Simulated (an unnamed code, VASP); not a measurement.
## Two plane-wave programs on HgH3

Contents of INCAR:

```
SYSTEM = HgH3
PREC = Accurate ; ENCUT = 520
EDIFF = 1E-6 ; ISMEAR = 0
SIGMA = 0.02 ; LREAL = .FALSE.
LASPH = .TRUE. ; NELM = 60
ALGO = Normal ; ISIF = 2
LWAVE = .FALSE. ; LCHARG = .FALSE.
GGA = PE ; IBRION = 2
NSW = 50 ; EDIFFG = -0.01
```

Contents of KPOINTS:

```
regular mesh
0
G
  4 4 4
  0 0 0
```

Contents of POSCAR:

```
HgH3
1.0
    7.3074144536      0.0000000000      0.0000000000
    0.0000000000      7.3074144536      0.0000000000
    0.0000000000      0.0000000000      7.3074144536
Hg H
2 6
Direct
    0.5000000000      0.5000000000      0.5000000000
    0.0000000000      0.0000000000      0.0000000000
    0.0519549898      0.5000000000      0.5000000000
    0.9480450102      0.5000000000      0.5000000000
    0.5000000000      0.0519549898      0.5000000000
    0.5000000000      0.9480450102      0.5000000000
    0.5000000000      0.5000000000      0.0519549898
    0.5000000000      0.5000000000      0.9480450102
```

Input for the unnamed code:

```yaml
crystal:
  lattice:
    - [7.3074144536, 0.0, 0.0]
    - [0.0, 7.3074144536, 0.0]
    - [0.0, 0.0, 7.3074144536]
  atoms:
    - { symbol: Hg, position: [0.5, 0.5, 0.5] }
    - { symbol: Hg, position: [0.0, 0.0, 0.0] }
    - { symbol: H, position: [0.0519549898, 0.5, 0.5] }
    - { symbol: H, position: [0.9480450102, 0.5, 0.5] }
    - { symbol: H, position: [0.5, 0.0519549898, 0.5] }
    - { symbol: H, position: [0.5, 0.9480450102, 0.5] }
    - { symbol: H, position: [0.5, 0.5, 0.0519549898] }
    - { symbol: H, position: [0.5, 0.5, 0.9480450102] }
basis:
  ecutwfc: 420
kpoints:
  mp_grid: { grid: [4, 4, 4] }
hamiltonian:
  xc: pbe
scf:
  occupations: { method: gaussian, width: 0.02 }
output:
  forces: true
  stress: true
  eigenvalues: true
relax:
  adjacent_minimum: "off"
  f_tol: 0.01
  max_steps: 30
```

Alike in both runs: task relaxation of the atoms; functional PBE; k mesh 4 × 4 × 4; occupations gaussian, width 0.02 eV; no spin polarisation.

|  | VASP | unnamed code |
| --- | --- | --- |
| version | VASP 6.6.1 | unnamed code |
| potentials or method | VASP PAW PBE potentials, release 64 (Hg, H) | scalar-relativistic, plane waves, PAW |
| plane-wave cutoff (eV) | 520 | 420 |
| valence electrons in the cell | 30 | 46 |

```tsv
	VASP	unnamed code	unnamed code less VASP
gap on the k mesh at the Fermi level, each at its own relaxed structure (eV)	4.92	4.92	-0.010
```

VASP's potentials hold 30 valence electrons a cell and the unnamed code's 46, so a difference there can come from the potentials and not from the codes. The unnamed code's warnings: stress scf threshold loose.

Neither program's run includes spin-orbit coupling.

Cost of the runs:

|  | unnamed code | VASP |
| --- | --- | --- |
| wall time | 14 s | not given |
| run on | 1 thread | 1 core |
| processor | Intel Xeon Platinum 8488C (Sapphire Rapids) | Intel Xeon 8259CL |
| launch command | `dft run input.yaml --threads 1 --pin off --max-ram 2560MiB --backend cpu --events-out ev --progress --plain --runs-dir out` | `mpirun -np 1 vasp_std > vasp.out` |

Each time is that of a single run on a shared host, so it is rough. The unnamed code's time covers its whole relaxation, of 4 steps. The unnamed code was a development build. These times show the scale of the cost.
